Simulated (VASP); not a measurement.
Wanted: the native input for a VASP 6.6.1 run.

```
Task                   : single point
Functional             : PBEsol
Potentials or basis    : VASP PAW PBE potentials, release 64 (Ga_d, P)
Cutoff                 : 500 eV
k mesh                 : 8 × 8 × 8
Occupations            : gaussian, width 0.01 eV
Spin                   : no spin polarisation
Dipole correction      : no
Further INCAR settings : ALGO = Normal; EDIFF = 1e-06; NBANDS = 16
```

The structure of GaP lies in POSCAR:

```
GaP
1.0
    0.0000000000      2.6920325960      2.6920325960
    2.6920325960      0.0000000000      2.6920325960
    2.6920325960      2.6920325960      0.0000000000
Ga P
1 1
Direct
    0.0000000000      0.0000000000      0.0000000000
    0.2500000000      0.2500000000      0.2500000000
```

One way to write it, as run:

INCAR

```
SYSTEM = GaP
PREC = Accurate ; ENCUT = 500
EDIFF = 1E-6 ; ISMEAR = 0
SIGMA = 0.01 ; LREAL = .False.
LASPH = .True. ; NELM = 120
ALGO = Normal ; ISIF = 2
LWAVE = .False. ; LCHARG = .False.
GGA = PS ; NBANDS = 16
GGA_COMPAT = .False.
```

KPOINTS

```
Automatic mesh
0
Gamma
  8 8 8
  0 0 0
```

Potentials or basis: VASP PAW PBE potentials, release 64 (Ga_d, P).

Command:

```console
$ cat potpaw_PBE.64/Ga_d/POTCAR potpaw_PBE.64/P/POTCAR > POTCAR
$ mpirun -np 1 vasp_std > vasp.out
```

Results of the run:

```json
{
 "Pressure": "2.6 GPa",
 "Band gap on the k mesh": "1.44 eV (least direct gap 2.05 eV)"
}
```

Caveat: the PAW data sets were made with another functional, which shifts forces and pressure a little.

Run time: 14 s on 1 thread of Intel(R) Xeon(R) Platinum 8259CL CPU @ 2.50GHz (Skylake/Cascade Lake) (shared host), peak memory 0.16 GiB.
